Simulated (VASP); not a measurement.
# W (Im-3m) in VASP: single point with LDA

Aim: the single point of W with LDA.

All numbers are computed with VASP 6.6.1; they aren't measurements. Logs are shortened: lines on timing, memory, paths and dates and some standing lists are left out, and cuts for length are marked.

### Step 1. The cell of the first run

It takes space group Im-3m (No. 229, cubic). Conventional cell: a = 3.136 Å, b = 3.136 Å, c = 3.136 Å, α = 90.00°, β = 90.00°, γ = 90.00°. Within 3.6 Å of W (site symmetry m-3m) lie 14 W at 2.72 to 3.14 Å.

### Step 2. Single point, LDA

INCAR

```
PREC = Accurate
ENCUT = 500
EDIFF = 1E-6
ISMEAR = 0
SIGMA = 0.1
LREAL = F
LASPH = T
NELM = 120
ALGO = Normal
ISIF = 2
LWAVE = F
LCHARG = F
NBANDS = 13
GGA_COMPAT = F
```

KPOINTS

```
regular mesh
0
Gamma
  18 18 18
```

POSCAR

```
W
1.0
   -1.5680682426      1.5680682426      1.5680682426
    1.5680682426     -1.5680682426      1.5680682426
    1.5680682426      1.5680682426     -1.5680682426
W
1
Direct
    0.0000000000      0.0000000000      0.0000000000
```

Potentials or basis: VASP PAW LDA potentials, release 64 (W_sv).

Launch:

```console
cat potpaw_LDA.64/W_sv/POTCAR > POTCAR
mpirun -np 1 vasp_std > vasp.out
```

OUTCAR:

```text
PREC = Accurate
   ENCUT = 500
   EDIFF = 1E-6
   ISMEAR = 0
   LREAL = F
   LASPH = T
   NELM = 120
   ISIF = 2

 ion  position               nearest neighbor table
   1  0.000  0.000  0.000-

  LATTYP: Found a body centered cubic cell.
 ALAT       =     3.1361364852

  Lattice vectors:

 A1 = (  -1.5680682426,   1.5680682426,   1.5680682426)
 A2 = (   1.5680682426,  -1.5680682426,   1.5680682426)
 A3 = (   1.5680682426,   1.5680682426,  -1.5680682426)

Analysis of symmetry for initial positions (statically):
=====================================================================
 Subroutine PRICEL returns:
 Original cell was already a primitive cell.

 Routine SETGRP: Setting up the symmetry group for a
 body centered cubic supercell.

 Subroutine GETGRP returns: Found 48 space group operations
 (whereof 48 operations were pure point group operations)
 out of a pool of 48 trial point group operations.

The static configuration has the point symmetry O_h .

Analysis of symmetry for dynamics (positions and initial velocities):
=====================================================================
 Subroutine PRICEL returns:
 Original cell was already a primitive cell.

 Routine SETGRP: Setting up the symmetry group for a
 body centered cubic supercell.

 Subroutine GETGRP returns: Found 48 space group operations
 (whereof 48 operations were pure point group operations)
 out of a pool of 48 trial point group operations.

The dynamic configuration has the point symmetry O_h .

 Subroutine INISYM returns: Found 48 space group operations
 (whereof 48 operations are pure point group operations),
 and found     1 'primitive' translations

----------------------------------------------------------------------------------------

                                     Primitive cell

  volume of cell :      15.4225

  direct lattice vectors                    reciprocal lattice vectors
    -1.568068243  1.568068243  1.568068243     0.000000000  0.318863673  0.318863673
     1.568068243 -1.568068243  1.568068243     0.318863673  0.000000000  0.318863673
     1.568068243  1.568068243 -1.568068243     0.318863673  0.318863673  0.000000000

  length of vectors
     2.715973866  2.715973866  2.715973866     0.450941331  0.450941331  0.450941331

  position of ions in fractional coordinates (direct lattice)
     0.000000000  0.000000000  0.000000000

  ion indices of the primitive-cell ions
   primitive index   ion index
                 1           1

----------------------------------------------------------------------------------------

 KPOINTS: regular mesh

Automatic generation of k-mesh.
 Grid dimensions read from file:
 generate k-points for:   18   18   18

 Generating k-lattice:

  Cartesian coordinates                     Fractional coordinates (reciprocal lattice)
     0.000000000  0.017714649  0.017714649     0.055555556  0.000000000  0.000000000
     0.017714649  0.000000000  0.017714649     0.000000000  0.055555556  0.000000000
     0.017714649  0.017714649  0.000000000     0.000000000  0.000000000  0.055555556

  Length of vectors
     0.025052296  0.025052296  0.025052296

  Shift w.r.t. Gamma in fractional coordinates (k-lattice)
     0.000000000  0.000000000  0.000000000

 Subroutine IBZKPT returns following result:
 ===========================================

 Found    195 irreducible k-points:

 Following reciprocal coordinates:
            Coordinates               Weight
  0.000000  0.000000  0.000000      1.000000
  0.055556  0.000000  0.000000     12.000000
  0.111111  0.000000  0.000000     12.000000
  0.166667  0.000000  0.000000     12.000000
  0.222222  0.000000  0.000000     12.000000
  0.277778  0.000000  0.000000     12.000000
[... 16 lines left out ...]
  0.333333  0.111111  0.000000     48.000000
  0.388889  0.111111  0.000000     48.000000
 [... further k-points ...]
   k-points           NKPTS =    195   k-points in BZ     NKDIM =    195   number of bands    NBANDS=     13
   number of dos      NEDOS =    301   number of ions     NIONS =      1
   total plane-waves  NPLWV =   8000
   dimension x,y,z NGX =    20 NGY =   20 NGZ =   20
   dimension x,y,z NGXF=    40 NGYF=   40 NGZF=   40
   ions per type =               1
   NGX,Y,Z   is equivalent  to a cutoff of  12.24, 12.24, 12.24 a.u.
   NGXF,Y,Z  is equivalent  to a cutoff of  24.48, 24.48, 24.48 a.u.
 SYSTEM =  unknown system
   PREC   = accura    normal or accurate (medium, high low for compatibility)
   ISTART =      0    job   : 0-new  1-cont  2-samecut
   ICHARG =      2    charge: 1-file 2-atom 10-const
   ISPIN  =      1    spin polarized calculation?
   LNONCOLLINEAR =      F non collinear calculations
   LSORBIT =      F    spin-orbit coupling
   LASPH  =      T    aspherical Exc in radial PAW
   ENCUT  =  500.0 eV  36.75 Ry    6.06 a.u.   4.95  4.95  4.95*2*pi/ulx,y,z
   NELM   =    120;   NELMIN=  2; NELMDL= -5     # of ELM steps
   EDIFF  = 0.1E-05   stopping-criterion for ELM
   LREAL  =      F    real-space projection
   EDIFFG = 0.1E-04   stopping-criterion for IOM
   NSW    =      0    number of steps for IOM
   IBRION =     -1    ionic relax: 0-MD 1-quasi-New 2-CG
   NFREE  =      0    steps in history (QN), initial steepest desc. (CG)
   ISIF   =      2    stress and relaxation
   ISYM   =      2    0-nonsym 1-usesym 2-fastsym
   POTIM  = 0.5000    time-step for ionic-motion
   TEBEG  =    0.0;   TEEND  =   0.0 temperature during run
   PSTRESS=    0.0 pullay stress
   NELECT =      14.0000    total number of electrons
   NUPDOWN=      -1.0000    fix difference up-down
   EMIN   =  10.00;   EMAX   =-10.00  energy-range for DOS
   EFERMI =   0.00;   METHOD = LEGACY
   ISMEAR =     0;   SIGMA  =   0.10  broadening in eV -4-tet -1-fermi 0-gaus
   EFERMI_NEDOS =   21; number of points for ismear=-14 and -15
   IALGO  =     38    algorithm
   IMIX   =      4    mixing-type and parameters
     AMIX     =   0.40;   BMIX     =  1.00
     AMIX_MAG =   1.60;   BMIX_MAG =  1.00
  volume/ion in A,a.u.               =      15.42       104.08
  Fermi-wavevector in a.u.,A,eV,Ry     =   1.585134  2.995468 34.186661  2.512649
  Thomas-Fermi vector in A             =   2.684645
   LORBIT       =      0    0 simple, 1 ext, 2 COOP (PROOUT), +10 PAW based schemes
   GGA     = CA    functional components
   LHFCALC =     F    Hartree Fock is set to
   AEXX    =    0.0000 exact exchange contribution
   IVDW    =     0    specifies the selected vdW correction
   LEPSILON=     F    determine dielectric tensor
   LRPA    =     F    only Hartree local field effects (RPA)
 non-spin polarized calculation
 Gauss-broadening in eV      SIGMA  =   0.10
  energy-cutoff  :      500.00
  volume of cell :       15.42
 maximum number of plane-waves:       405
   NGX =  9   NGY =  9   NGZ =  9

 number of electron      14.0000004 magnetization

 Free energy of the ion-electron system (eV)
  ---------------------------------------------------
  ext. energy  EPLUGINS =         0.00000000
  ---------------------------------------------------
  free energy    TOTEN  =       -14.10070685 eV

  energy without entropy =      -14.09695919  energy(sigma->0) =      -14.09883302

 E-fermi :  11.7100     XC(G=0): -13.9846

 val. band max:       11.6874049218   @ k =   0.3889   0.0556   0.0556
 cond. band min:      11.7107719613   @ k =  -0.2778   0.3333   0.2222
 fundamental gap:      0.0233670395
 Fermi energy:        11.7099644880

 k-point     1 :       0.0000    0.0000    0.0000
  band No.  band energies     occupation
      1     -61.9929      2.00000
      2     -25.7568      2.00000
      3     -25.7568      2.00000
      4     -25.7568      2.00000
      5       2.0296      2.00000
      6      10.4141      2.00000
      7      10.4141      2.00000
      8      10.4141      2.00000
      9      13.9749      0.00000
     10      13.9749      0.00000
     11      26.3593      0.00000
     12      26.3593      0.00000
     13      26.3593      0.00000

 k-point     2 :       0.0556    0.0000    0.0000
  band No.  band energies     occupation
      1     -61.9882      2.00000
      2     -25.8040      2.00000
      3     -25.7714      2.00000
      4     -25.7571      2.00000
      5       2.1855      2.00000
      6      10.3191      2.00000
      7      10.3940      2.00000
      8      10.5643      2.00000
      9      13.8203      0.00000
     10      13.9755      0.00000
     11      26.4943      0.00000
     12      26.6220      0.00000
     13      26.7505      0.00000

 k-point     3 :       0.1111    0.0000    0.0000
  band No.  band energies     occupation
      1     -61.9747      2.00000
      2     -25.9381      2.00000
      3     -25.8131      2.00000
      4     -25.7579      2.00000
      5       2.6346      2.00000
      6      10.0570      2.00000
      7      10.3058      2.00000
      8      11.0101      2.00000
      9      13.4914      0.00000
     10      13.9851      0.00000
     11      26.8368      0.00000
     12      27.3859      0.00000
     13      27.7556      0.00000
[... 305 lines left out ...]
 k-point    23 :       0.3333    0.1111    0.0000
  band No.  band energies     occupation
      1     -61.8494      2.00000
      2     -27.0041      2.00000
      3     -26.2121      2.00000
      4     -25.8279      2.00000
      5       5.7834      2.00000
      6       8.3151      2.00000
      7      10.4912      2.00000
      8      13.6862      0.00000
      9      14.8993      0.00000
     10      17.3134      0.00000
     11      24.1095      0.00000
     12      25.3794      0.00000
     13      30.0512      0.00000

 k-point    24 :       0.3889    0.1111    0.0000
  band No.  band energies     occupation
      1     -61.8365      2.00000
      2     -27.1018      2.00000
      3     -26.2603      2.00000
      4     -25.8297      2.00000
      5       5.7494      2.00000
      6       8.1697      2.00000
      7      11.2697      2.00000
      8      13.7722      0.00000
      9      15.1557      0.00000
     10      18.4059      0.00000
     11      23.0540      0.00000
     12      24.5086      0.00000
     13      29.0111      0.00000

 [... further k-points ...]

------------------------ aborting loop because EDIFF is reached ----------------------------------------

  FORCE on cell =-STRESS in cart. coord.  units (eV):
  Direction    XX          YY          ZZ          XY          YZ          ZX
  --------------------------------------------------------------------------------------
  -------------------------------------------------------------------------------------
  Total        0.1794048      0.1794048      0.1794048      0.0000000      0.0000000      0.0000000
  in kB       18.6375946     18.6375946     18.6375946      0.0000000      0.0000000      0.0000000
  external PRESSURE =      18.6375946 kB  Pullay stress =       0.0000000 kB

 VOLUME and BASIS-vectors are now :
 -----------------------------------------------------------------------------
  energy-cutoff  :      500.00
  volume of cell :       15.42
      direct lattice vectors                 reciprocal lattice vectors
    -1.568068243  1.568068243  1.568068243     0.000000000  0.318863673  0.318863673
     1.568068243 -1.568068243  1.568068243     0.318863673  0.000000000  0.318863673
     1.568068243  1.568068243 -1.568068243     0.318863673  0.318863673  0.000000000

 POSITION                                       TOTAL-FORCE (eV/Angst)
 -----------------------------------------------------------------------------------
      0.00000      0.00000      0.00000        -0.000000     -0.000000      0.000000
 -----------------------------------------------------------------------------------
    total drift:                                0.000000     -0.000000     -0.000000

  FREE ENERGIE OF THE ION-ELECTRON SYSTEM (eV)
  ---------------------------------------------------
  free  energy   TOTEN  =       -14.1007068458 eV

  energy  without entropy=      -14.0969591883  energy(sigma->0) =      -14.09883302
```

It took 26 s on 1 thread of Intel Xeon 8481C, shared host; peak memory 0.15 GiB.

What came out:

```
Free energy            : -14.1007 eV
Pressure               : 1.9 GPa
Band gap on the k mesh : zero (bands 7 and 8 overlap by 6.65 eV)
```

Levels at points of the mesh, in eV from the Fermi level:
| k point | band 5 | band 6 | band 7 | band 8 | band 9 | band 10 |
| --- | --- | --- | --- | --- | --- | --- |
| (0.00, 0.00, 0.00) | -9.68 | -1.30 | -1.30 | -1.30 | 2.26 | 2.26 |
| (0.50, 0.00, 0.00) | -6.42 | -3.71 | 0.95 | 2.19 | 3.18 | 6.40 |
| (0.50, 0.50, 0.50) | -6.06 | -6.06 | 5.36 | 5.36 | 5.36 | 8.59 |

Caveat: spin-orbit coupling is left out, which moves the levels of the heavy elements.

The gap in the log of VASP goes by the Fermi energy; the results here count the filled bands.